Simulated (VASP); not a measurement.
# PdSO in VASP: a series of runs

Runs on PdSO. Level: PBE+D3(BJ). Tasks: single point.

All numbers are computed with VASP 6.6.1; they aren't measurements. Logs are shortened: lines on timing, memory, paths and dates and some standing lists are left out, and cuts for length are marked.

## 1. The cell of the first run

The cell holds a slab with vacuum, 3 atoms: a = 3.896 Å, b = 3.896 Å, c = 32.000 Å, α = 90.00°, β = 90.00°, γ = 120.00°.

## 2. Single point, PBE+D3(BJ)

File INCAR:

```
SYSTEM = PdSO
PREC = Accurate
ENCUT = 520
EDIFF = 1E-6
ISMEAR = 0
SIGMA = 0.1
LREAL = .False.
LASPH = .True.
NELM = 120
ALGO = Normal
ISIF = 2
LWAVE = .False.
LCHARG = .False.
LDIPOL = .True.
IDIPOL = 3
DIPOL = 0.5 0.5 0.500
GGA = PE
IVDW = 12
NBANDS = 18
GGA_COMPAT = .False.
NELMDL = -8
```

File KPOINTS:

```
Automatic mesh
0
Gamma
  12 12 1
  0 0 0
```

File POSCAR:

```
PdSO
1.0
    3.8963887995      0.0000000000      0.0000000000
   -1.9481943998      3.3743716833      0.0000000000
    0.0000000000      0.0000000000     32.0000000000
Pd O S
1 1 1
Direct
    0.0000000000      0.0000000000      0.4968430532
    0.3333333333      0.6666666667      0.5269334438
    0.3333333333      0.6666666667      0.4762235030
```

Potentials or basis: VASP PAW PBE potentials, release 64 (Pd, O, S).

Started as:

```
$ cat potpaw_PBE.64/Pd/POTCAR potpaw_PBE.64/O/POTCAR potpaw_PBE.64/S/POTCAR > POTCAR
$ mpirun -np 1 vasp_std > vasp.out
```

OUTCAR:

```text
SYSTEM = PdSO
   PREC = Accurate
   ENCUT = 520
   EDIFF = 1E-6
   ISMEAR = 0
   LREAL = .False.
   LASPH = .True.
   NELM = 120
   ISIF = 2
   GGA = PE
   IVDW = 12
   NELMDL = -8
 IVDW          = 12

 ion  position               nearest neighbor table
   1  0.000  0.000  0.497-   3 2.34   3 2.34   3 2.34   2 2.45   2 2.45   2 2.45
   2  0.333  0.667  0.527-   3 1.62   1 2.45   1 2.45   1 2.45
   3  0.333  0.667  0.476-   2 1.62   1 2.34   1 2.34   1 2.34

  LATTYP: Found a hexagonal cell.
 ALAT       =     3.8963887995
 C/A-ratio  =     8.2127327756

  Lattice vectors:

 A1 = (   3.8963887995,   0.0000000000,   0.0000000000)
 A2 = (  -1.9481943998,   3.3743716833,   0.0000000000)
 A3 = (   0.0000000000,   0.0000000000,  32.0000000000)

Analysis of symmetry for initial positions (statically):
=====================================================================
 Subroutine PRICEL returns:
 Original cell was already a primitive cell.

 Routine SETGRP: Setting up the symmetry group for a
 hexagonal supercell.

 Subroutine GETGRP returns: Found  6 space group operations
 (whereof  6 operations were pure point group operations)
 out of a pool of 24 trial point group operations.

The static configuration has the point symmetry C_3v.

Analysis of symmetry for dynamics (positions and initial velocities):
=====================================================================
 Subroutine PRICEL returns:
 Original cell was already a primitive cell.

 Routine SETGRP: Setting up the symmetry group for a
 hexagonal supercell.

 Subroutine GETGRP returns: Found  6 space group operations
 (whereof  6 operations were pure point group operations)
 out of a pool of 24 trial point group operations.

The dynamic configuration has the point symmetry C_3v.

 Subroutine INISYM returns: Found  6 space group operations
 (whereof  6 operations are pure point group operations),
 and found     1 'primitive' translations

----------------------------------------------------------------------------------------

                                     Primitive cell

  volume of cell :     420.7316

  direct lattice vectors                    reciprocal lattice vectors
     3.896388799  0.000000000  0.000000000     0.256647899  0.148175734  0.000000000
    -1.948194400  3.374371683  0.000000000     0.000000000  0.296351467  0.000000000
     0.000000000  0.000000000 32.000000000     0.000000000  0.000000000  0.031250000

  length of vectors
     3.896388799  3.896388799 32.000000000     0.296351467  0.296351467  0.031250000

  position of ions in fractional coordinates (direct lattice)
     0.000000000  0.000000000  0.496843053
     0.333333333  0.666666667  0.526933444
     0.333333333  0.666666667  0.476223503

  ion indices of the primitive-cell ions
   primitive index   ion index
                 1           1
                 2           2
                 3           3

----------------------------------------------------------------------------------------

 KPOINTS: Automatic mesh

Automatic generation of k-mesh.
 Grid dimensions read from file:
 generate k-points for:   12   12    1

 Generating k-lattice:

  Cartesian coordinates                     Fractional coordinates (reciprocal lattice)
     0.021387325  0.012347978  0.000000000     0.083333333 -0.000000000  0.000000000
     0.000000000  0.024695956  0.000000000     0.000000000  0.083333333  0.000000000
     0.000000000  0.000000000  0.031250000     0.000000000  0.000000000  1.000000000

  Length of vectors
     0.024695956  0.024695956  0.031250000

  Shift w.r.t. Gamma in fractional coordinates (k-lattice)
     0.000000000  0.000000000  0.000000000

 Subroutine IBZKPT returns following result:
 ===========================================

 Found     19 irreducible k-points:

 Following reciprocal coordinates:
            Coordinates               Weight
  0.000000  0.000000  0.000000      1.000000
  0.083333  0.000000  0.000000      6.000000
  0.166667  0.000000  0.000000      6.000000
  0.250000  0.000000  0.000000      6.000000
  0.333333  0.000000  0.000000      6.000000
  0.416667  0.000000  0.000000      6.000000
[... 11 lines left out ...]
  0.333333  0.250000  0.000000     12.000000
  0.333333  0.333333  0.000000      2.000000
   k-points           NKPTS =     19   k-points in BZ     NKDIM =     19   number of bands    NBANDS=     18
   number of dos      NEDOS =    301   number of ions     NIONS =      3
   total plane-waves  NPLWV = 216000
   dimension x,y,z NGX =    30 NGY =   30 NGZ =  240
   dimension x,y,z NGXF=    60 NGYF=   60 NGZF=  480
   ions per type =               1   1   1
   NGX,Y,Z   is equivalent  to a cutoff of  12.80, 12.80, 12.47 a.u.
   NGXF,Y,Z  is equivalent  to a cutoff of  25.60, 25.60, 24.94 a.u.
 SYSTEM =  PdSO
   PREC   = accura    normal or accurate (medium, high low for compatibility)
   ISTART =      0    job   : 0-new  1-cont  2-samecut
   ICHARG =      2    charge: 1-file 2-atom 10-const
   ISPIN  =      1    spin polarized calculation?
   LNONCOLLINEAR =      F non collinear calculations
   LSORBIT =      F    spin-orbit coupling
   LASPH  =      T    aspherical Exc in radial PAW
   ENCUT  =  520.0 eV  38.22 Ry    6.18 a.u.   7.24  7.24 59.50*2*pi/ulx,y,z
   NELM   =    120;   NELMIN=  2; NELMDL= -8     # of ELM steps
   EDIFF  = 0.1E-05   stopping-criterion for ELM
   LREAL  =      F    real-space projection
   EDIFFG = 0.1E-04   stopping-criterion for IOM
   NSW    =      0    number of steps for IOM
   IBRION =     -1    ionic relax: 0-MD 1-quasi-New 2-CG
   NFREE  =      0    steps in history (QN), initial steepest desc. (CG)
   ISIF   =      2    stress and relaxation
   ISYM   =      2    0-nonsym 1-usesym 2-fastsym
   POTIM  = 0.5000    time-step for ionic-motion
   TEBEG  =    0.0;   TEEND  =   0.0 temperature during run
   PSTRESS=    0.0 pullay stress
   NELECT =      22.0000    total number of electrons
   NUPDOWN=      -1.0000    fix difference up-down
   EMIN   =  10.00;   EMAX   =-10.00  energy-range for DOS
   EFERMI =   0.00;   METHOD = LEGACY
   ISMEAR =     0;   SIGMA  =   0.10  broadening in eV -4-tet -1-fermi 0-gaus
   EFERMI_NEDOS =   21; number of points for ismear=-14 and -15
   IALGO  =     38    algorithm
   IMIX   =      4    mixing-type and parameters
     AMIX     =   0.40;   BMIX     =  1.00
     AMIX_MAG =   1.60;   BMIX_MAG =  1.00
  volume/ion in A,a.u.               =     140.24       946.41
  Fermi-wavevector in a.u.,A,eV,Ry     =   0.612182  1.156857  5.099014  0.374767
  Thomas-Fermi vector in A             =   1.668377
   LORBIT       =      0    0 simple, 1 ext, 2 COOP (PROOUT), +10 PAW based schemes
   GGA     = PE    functional components
   LHFCALC =     F    Hartree Fock is set to
   AEXX    =    0.0000 exact exchange contribution
   IVDW    =    12    specifies the selected vdW correction
   LEPSILON=     F    determine dielectric tensor
   LRPA    =     F    only Hartree local field effects (RPA)
 non-spin polarized calculation
 Gauss-broadening in eV      SIGMA  =   0.10
  energy-cutoff  :      520.00
  volume of cell :      420.73
 maximum number of plane-waves:     11373
 NGX is ok and might be reduce to    30
   NGX = 15   NGY = 15   NGZ =119

 dipolmoment           0.000000      0.000000     -0.000002 electrons x Angstroem

 number of electron      21.9999991 magnetization

 dipolmoment           0.000000      0.000000      0.096098 electrons x Angstroem

 Free energy of the ion-electron system (eV)
  ---------------------------------------------------
  ext. energy  EPLUGINS =         0.00000000
  ---------------------------------------------------
  free energy    TOTEN  =       -14.42291076 eV

  energy without entropy =      -14.41046446  energy(sigma->0) =      -14.41668761

 E-fermi :  -3.2362     XC(G=0):  -1.5527

 val. band max:       -3.4442916143   @ k =   0.0833   0.0833   0.0000
 cond. band min:      -3.1610503238   @ k =   0.2500   0.2500   0.0000
 fundamental gap:      0.2832412905
 Fermi energy:        -3.2361664081

 k-point     1 :       0.0000    0.0000    0.0000
  band No.  band energies     occupation
      1     -24.9692      2.00000
      2     -16.5983      2.00000
      3     -10.6342      2.00000
      4     -10.6342      2.00000
      5      -9.9809      2.00000
      6      -7.2240      2.00000
[... 10 lines left out ...]
     17       1.3651      0.00000
     18       1.7347      0.00000

 k-point     2 :       0.0833    0.0000    0.0000
  band No.  band energies     occupation
      1     -24.9618      2.00000
      2     -16.5848      2.00000
      3     -10.6687      2.00000
      4     -10.5941      2.00000
      5      -9.9541      2.00000
      6      -7.2583      2.00000
[... 10 lines left out ...]
     17       1.4749      0.00000
     18       1.8141      0.00000

 k-point     3 :       0.1667    0.0000    0.0000
  band No.  band energies     occupation
      1     -24.9413      2.00000
      2     -16.5472      2.00000
      3     -10.7467      2.00000
      4     -10.4800      2.00000
      5      -9.8884      2.00000
      6      -7.3474      2.00000
[... 10 lines left out ...]
     17       1.7670      0.00000
     18       2.0512      0.00000

 k-point     4 :       0.2500    0.0000    0.0000
  band No.  band energies     occupation
      1     -24.9134      2.00000
      2     -16.4943      2.00000
      3     -10.8220      2.00000
      4     -10.3112      2.00000
      5      -9.8093      2.00000
      6      -7.4601      2.00000
[... 270 lines left out ...]
      4     -10.0546      2.00000
      5      -9.6594      2.00000
      6      -7.9186      2.00000
[... 10 lines left out ...]
     17       3.3276      0.00000
     18       3.6719      0.00000

 k-point    18 :       0.3333    0.2500    0.0000
  band No.  band energies     occupation
      1     -24.8482      2.00000
      2     -16.3635      2.00000
      3     -10.6508      2.00000
      4     -10.0325      2.00000
      5      -9.6387      2.00000
      6      -8.0065      2.00000
[... 10 lines left out ...]
     17       4.0065      0.00000
     18       4.1739      0.00000

 k-point    19 :       0.3333    0.3333    0.0000
  band No.  band energies     occupation
      1     -24.8446      2.00000
      2     -16.3561      2.00000
      3     -10.5847      2.00000
      4     -10.0574      2.00000
      5      -9.6322      2.00000
      6      -8.0559      2.00000
[... 10 lines left out ...]
     17       4.3489      0.00000
     18       4.6775      0.00000

------------------------ aborting loop because EDIFF is reached ----------------------------------------

 vacuum level on the upper side and lower side of the slab       (xc-potential included)         0.565        -0.657

 Edisp (eV)   -0.43610

 E8    (eV) :    -0.1807

  FORCE on cell =-STRESS in cart. coord.  units (eV):
  Direction    XX          YY          ZZ          XY          YZ          ZX
  --------------------------------------------------------------------------------------
  -------------------------------------------------------------------------------------
  Total      -0.06016    -0.06016    -0.11510     0.00000     0.00000     0.00000
  in kB      -0.22908    -0.22908    -0.43830     0.00000     0.00000     0.00000
  external pressure =       -0.30 kB  Pullay stress =        0.00 kB

 VOLUME and BASIS-vectors are now :
 -----------------------------------------------------------------------------
  energy-cutoff  :      520.00
  volume of cell :      420.73
      direct lattice vectors                 reciprocal lattice vectors
     3.896388799  0.000000000  0.000000000     0.256647899  0.148175734  0.000000000
    -1.948194400  3.374371683  0.000000000     0.000000000  0.296351467  0.000000000
     0.000000000  0.000000000 32.000000000     0.000000000  0.000000000  0.031250000

 POSITION                                       TOTAL-FORCE (eV/Angst)
 -----------------------------------------------------------------------------------
      0.00000      0.00000     15.89898         0.000000      0.000000      0.024117
     -0.00000      2.24958     16.86187        -0.000000     -0.000000     -0.055169
     -0.00000      2.24958     15.23915         0.000000      0.000000      0.031052
 -----------------------------------------------------------------------------------
    total drift:                                0.000001     -0.000000     -0.000234

  FREE ENERGIE OF THE ION-ELECTRON SYSTEM (eV)
  ---------------------------------------------------
  free  energy   TOTEN  =       -14.8590132004 eV

  energy  without entropy=      -14.8465668966  energy(sigma->0) =      -14.85279005

 vacuum level on the upper side and lower side of the slab         1.848         0.526
```

Wall time 7.5 min (1 thread of Intel Xeon 8481C, shared host); peak memory 0.62 GiB.

What came out:

```yaml
Free_energy: -14.8590 eV
Largest_force: 0.055 eV/Å
Band_gap_on_the_k_mesh: zero (bands 11 and 12 overlap by 0.20 eV)
Dispersion_energy_per_atom: -0.145 eV
```

Forces on the atoms (eV/Å):
```
Pd   0.000  0.000  0.024
O    0.000  0.000 -0.055
S    0.000  0.000  0.031
```

## 3. Single point, PBE+D3(BJ)

This run uses another cell than the first one.

File INCAR:

```
ALGO = Normal
DIPOL = 0.5 0.5 0.254
EDIFF = 1E-6
ENCUT = 520
GGA = PE
GGA_COMPAT = F
IDIPOL = 3
ISIF = 2
ISMEAR = 0
IVDW = 12
LASPH = T
LCHARG = F
LDIPOL = T
LREAL = F
LWAVE = F
NBANDS = 18
NELM = 120
NELMDL = -8
PREC = Accurate
SIGMA = 0.1
```

File KPOINTS:

```
k-points
0
Gamma
  9 9 1
```

File POSCAR:

```
PdSO
1.0
    3.8963888133      0.0000000000      0.0000000000
   -1.9481944066      3.3743716953      0.0000000000
    0.0000000000      0.0000000000     20.7454361979
Pd O S
1 1 1
Direct
    0.0000000000      0.0000000000      0.2487209951
    0.3333333333      0.6666666667      0.2951356646
    0.3333333333      0.6666666667      0.2169151787
```

Potentials or basis: VASP PAW PBE potentials, release 64 (Pd, O, S).

Started as:

```
$ cat potpaw_PBE.64/Pd/POTCAR potpaw_PBE.64/O/POTCAR potpaw_PBE.64/S/POTCAR > POTCAR
$ mpirun -np 1 vasp_std > vasp.out
```

OUTCAR:

```text
EDIFF = 1E-6
   ENCUT = 520
   GGA = PE
   ISIF = 2
   ISMEAR = 0
   IVDW = 12
   LASPH = T
   LREAL = F
   NELM = 120
   NELMDL = -8
   PREC = Accurate
 IVDW          = 12

 ion  position               nearest neighbor table
   1  0.000  0.000  0.249-   3 2.34   3 2.34   3 2.34   2 2.45   2 2.45   2 2.45
   2  0.333  0.667  0.295-   3 1.62   1 2.45   1 2.45   1 2.45
   3  0.333  0.667  0.217-   2 1.62   1 2.34   1 2.34   1 2.34

  LATTYP: Found a hexagonal cell.
 ALAT       =     3.8963888133
 C/A-ratio  =     5.3242726001

  Lattice vectors:

 A1 = (   3.8963888133,   0.0000000000,   0.0000000000)
 A2 = (  -1.9481944066,   3.3743716953,   0.0000000000)
 A3 = (   0.0000000000,   0.0000000000,  20.7454361979)

Analysis of symmetry for initial positions (statically):
=====================================================================
 Subroutine PRICEL returns:
 Original cell was already a primitive cell.

 Routine SETGRP: Setting up the symmetry group for a
 hexagonal supercell.

 Subroutine GETGRP returns: Found  6 space group operations
 (whereof  6 operations were pure point group operations)
 out of a pool of 24 trial point group operations.

The static configuration has the point symmetry C_3v.

Analysis of symmetry for dynamics (positions and initial velocities):
=====================================================================
 Subroutine PRICEL returns:
 Original cell was already a primitive cell.

 Routine SETGRP: Setting up the symmetry group for a
 hexagonal supercell.

 Subroutine GETGRP returns: Found  6 space group operations
 (whereof  6 operations were pure point group operations)
 out of a pool of 24 trial point group operations.

The dynamic configuration has the point symmetry C_3v.

 Subroutine INISYM returns: Found  6 space group operations
 (whereof  6 operations are pure point group operations),
 and found     1 'primitive' translations

----------------------------------------------------------------------------------------

                                     Primitive cell

  volume of cell :     272.7582
[... 106 lines left out ...]
   IVDW    =    12    specifies the selected vdW correction
   LEPSILON=     F    determine dielectric tensor
   LRPA    =     F    only Hartree local field effects (RPA)
 non-spin polarized calculation
 Gauss-broadening in eV      SIGMA  =   0.10
  energy-cutoff  :      520.00
  volume of cell :      272.76
 maximum number of plane-waves:      7367
 NGX is ok and might be reduce to    30
   NGX = 15   NGY = 15   NGZ = 77

 dipolmoment           0.000000      0.000000     -0.000007 electrons x Angstroem

 number of electron      21.9999989 magnetization

 dipolmoment           0.000000      0.000000      0.096162 electrons x Angstroem

 Free energy of the ion-electron system (eV)
  ---------------------------------------------------
  ext. energy  EPLUGINS =         0.00000000
  ---------------------------------------------------
  free energy    TOTEN  =       -14.41952266 eV

  energy without entropy =      -14.40536502  energy(sigma->0) =      -14.41244384

 E-fermi :  -2.6007     XC(G=0):  -2.3541

 val. band max:       -2.6268637415   @ k =   0.1111   0.0000   0.0000
 cond. band min:      -2.5274723145   @ k =   0.2222   0.2222   0.0000
 fundamental gap:      0.0993914270
 Fermi energy:        -2.6007206452

 k-point     1 :       0.0000    0.0000    0.0000
  band No.  band energies     occupation
      1     -24.3292      2.00000
      2     -15.9551      2.00000
      3      -9.9921      2.00000
      4      -9.9921      2.00000
      5      -9.3387      2.00000
      6      -6.5835      2.00000
[... 229 lines left out ...]
      5      -8.9904      2.00000
      6      -7.4147      2.00000
[... 10 lines left out ...]
     17       4.9933      0.00000
     18       5.3333      0.00000

------------------------ aborting loop because EDIFF is reached ----------------------------------------

 vacuum level on the upper side and lower side of the slab       (xc-potential included)         0.472        -0.824

 Edisp (eV)   -0.43643

 E8    (eV) :    -0.1807

  FORCE on cell =-STRESS in cart. coord.  units (eV):
  Direction    XX          YY          ZZ          XY          YZ          ZX
  --------------------------------------------------------------------------------------
  -------------------------------------------------------------------------------------
  Total      -0.06348    -0.06348    -0.12336    -0.00000     0.00000    -0.00000
  in kB      -0.37287    -0.37287    -0.72463    -0.00000     0.00000    -0.00000
  external pressure =       -0.49 kB  Pullay stress =        0.00 kB

 VOLUME and BASIS-vectors are now :
 -----------------------------------------------------------------------------
  energy-cutoff  :      520.00
  volume of cell :      272.76
      direct lattice vectors                 reciprocal lattice vectors
     3.896388813  0.000000000  0.000000000     0.256647898  0.148175733  0.000000000
    -1.948194407  3.374371695  0.000000000     0.000000000  0.296351466  0.000000000
     0.000000000  0.000000000 20.745436198     0.000000000  0.000000000  0.048203373

 POSITION                                       TOTAL-FORCE (eV/Angst)
 -----------------------------------------------------------------------------------
      0.00000      0.00000      5.15983        -0.000000      0.000000      0.060980
     -0.00000      2.24958      6.12272         0.000000      0.000000     -0.075113
     -0.00000      2.24958      4.50000        -0.000000     -0.000000      0.014132
 -----------------------------------------------------------------------------------
    total drift:                                0.000001     -0.000000      0.000382

  FREE ENERGIE OF THE ION-ELECTRON SYSTEM (eV)
  ---------------------------------------------------
  free  energy   TOTEN  =       -14.8559538549 eV

  energy  without entropy=      -14.8417962110  energy(sigma->0) =      -14.84887503

 vacuum level on the upper side and lower side of the slab         2.357         1.035
```

It took 2.2 min on 1 thread of Intel Xeon 8481C, shared host; peak memory 0.41 GiB.

What came out:

```yaml
Free_energy: -14.8560 eV
Largest_force: 0.075 eV/Å
Band_gap_on_the_k_mesh: zero (bands 11 and 12 overlap by 0.21 eV)
Dispersion_energy_per_atom: -0.145 eV
```

Forces on the atoms (eV/Å):
```
Pd   0.000  0.000  0.061
O    0.000  0.000 -0.075
S    0.000  0.000  0.014
```

Levels at points of the mesh, in eV from the Fermi level:
| k point | band 7 | band 8 | band 9 | band 10 | band 11 | band 12 | band 13 | band 14 | band 15 | band 16 |
| --- | --- | --- | --- | --- | --- | --- | --- | --- | --- | --- |
| (0.00, 0.00, 0.00) | -3.98 | -2.84 | -1.70 | -1.70 | 0.28 | 0.60 | 0.60 | 2.68 | 4.12 | 4.64 |

(Continued in part 2 of 2.)

The gap in the log of VASP goes by the Fermi energy; the results here count the filled bands.